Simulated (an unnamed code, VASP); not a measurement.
**One calculation of Cu12CO, two programs**

File INCAR:

```
ALGO = Normal
DIPOL = 0.5 0.5 0.300
EDIFF = 1E-7
ENCUT = 520
GGA = PE
IDIPOL = 3
ISIF = 2
ISMEAR = 0
IVDW = 12
LASPH = T
LCHARG = T
LDIPOL = T
LELF = T
LREAL = F
LVACPOTAV = T
LVHAR = T
LWAVE = F
NBANDS = 84
NELM = 60
PREC = Accurate
SIGMA = 0.1
```

The input KPOINTS:

```
k-points
0
Gamma
  6 6 1
```

File POSCAR:

```
Cu12CO
1.0
    5.0393684026      0.0000000000      0.0000000000
   -2.5196842013      4.3642210557      0.0000000000
    0.0000000000      0.0000000000     22.8721942842
Cu O C
12 1 1
Direct
    0.3333333333      0.1666666667      0.1748848383
    0.3333333333      0.6666666667      0.1748848383
    0.8333333333      0.1666666667      0.1748848383
    0.8333333333      0.6666666667      0.1748848383
    0.1666666667      0.3333333333      0.2649977782
    0.1666666667      0.8333333333      0.2649977782
    0.6666666667      0.3333333333      0.2649977782
    0.6666666667      0.8333333333      0.2649977782
    0.0000000000      0.0000000000      0.3551121586
    0.0000000000      0.5000000000      0.3551121586
    0.5000000000      0.0000000000      0.3551121586
    0.5000000000      0.5000000000      0.3551121586
    0.3333333333      0.1666666667      0.4862757874
    0.3333333333      0.1666666667      0.5365551784
```

Input for the unnamed code:

```yaml
crystal:
  lattice:
    - [5.0393684011, 0.0, 0.0]
    - [-2.5196842005, 4.3642210544, 0.0]
    - [0.0, 0.0, 22.8721943999]
  atoms:
    - { symbol: Cu, position: [0.3333333333, 0.1666666667, 0.1748848375] }
    - { symbol: Cu, position: [0.3333333333, 0.6666666667, 0.1748848375] }
    - { symbol: Cu, position: [0.8333333333, 0.1666666667, 0.1748848375] }
    - { symbol: Cu, position: [0.8333333333, 0.6666666667, 0.1748848375] }
    - { symbol: Cu, position: [0.1666666667, 0.3333333333, 0.2649977796] }
    - { symbol: Cu, position: [0.1666666667, 0.8333333333, 0.2649977796] }
    - { symbol: Cu, position: [0.6666666667, 0.3333333333, 0.2649977796] }
    - { symbol: Cu, position: [0.6666666667, 0.8333333333, 0.2649977796] }
    - { symbol: Cu, position: [0.0, 0.0, 0.3551121619] }
    - { symbol: Cu, position: [0.0, 0.5, 0.3551121619] }
    - { symbol: Cu, position: [0.5, 0.0, 0.3551121619] }
    - { symbol: Cu, position: [0.5, 0.5, 0.3551121619] }
    - { symbol: O, position: [0.3333333333, 0.1666666667, 0.48627579] }
    - { symbol: C, position: [0.3333333333, 0.1666666667, 0.5365551807] }
basis:
  ecutwfc: 420
kpoints:
  mp_grid: { grid: [6, 6, 1] }
hamiltonian:
  xc: pbe
  dispersion: d3bj
scf:
  occupations: { method: gaussian, width: 0.1 }
output:
  forces: true
  eigenvalues: true
efield:
  axis: 3
  dipole_correction: true
  ramp_width: 0.04
```

Alike in both runs: task single point; functional PBE; dispersion D3(BJ); k mesh 6 × 6 × 1; occupations gaussian, width 0.1 eV; no spin polarisation.

|  | VASP | unnamed code |
| --- | --- | --- |
| version | VASP 6.6.1 | unnamed code |
| potentials or method | VASP PAW PBE potentials, release 64 (Cu, O, C) | scalar-relativistic, plane waves, PAW |
| plane-wave cutoff (eV) | 520 | 420 |
| valence electrons in the cell | 142 | 238 |

VASP gave:

```
gap on the k mesh at the Fermi level (eV)  : none
rms of the force components (eV/Å)         : 0.159
work function, face that differs most (eV) : 4.75
```

Problem. What did the unnamed code give for the same quantities?

Solution. gap on the k mesh at the Fermi level (eV): none; rms of the force components (eV/Å): 0.342; work function, face that differs most (eV): 4.80.

Atom by atom the forces differ by 0.185 eV/Å (rms over components). A gap of «none» marks a metal or a gap that the smearing closes. One of these differences is far larger than is usual between the two programs; its cause wasn't traced. VASP's potentials hold 142 valence electrons a cell and the unnamed code's 238, so a difference there can come from the potentials and not from the codes.

Noted on VASP's run: the standard files for N, O and F lose accuracy on very short bonds.

Cost of the runs:

- unnamed code: 14 s of wall time on 4 threads of an Arm Neoverse V2, started by `dft run input.yaml --threads 4 --pin off --max-ram 12288MiB --backend cpu --events-out ev --progress --plain --runs-dir out`.

Each time is that of a single run on a host shared with other jobs, which can slow it. A time includes anything else that the run computed. The unnamed code was a development build. These times show the scale of the cost.
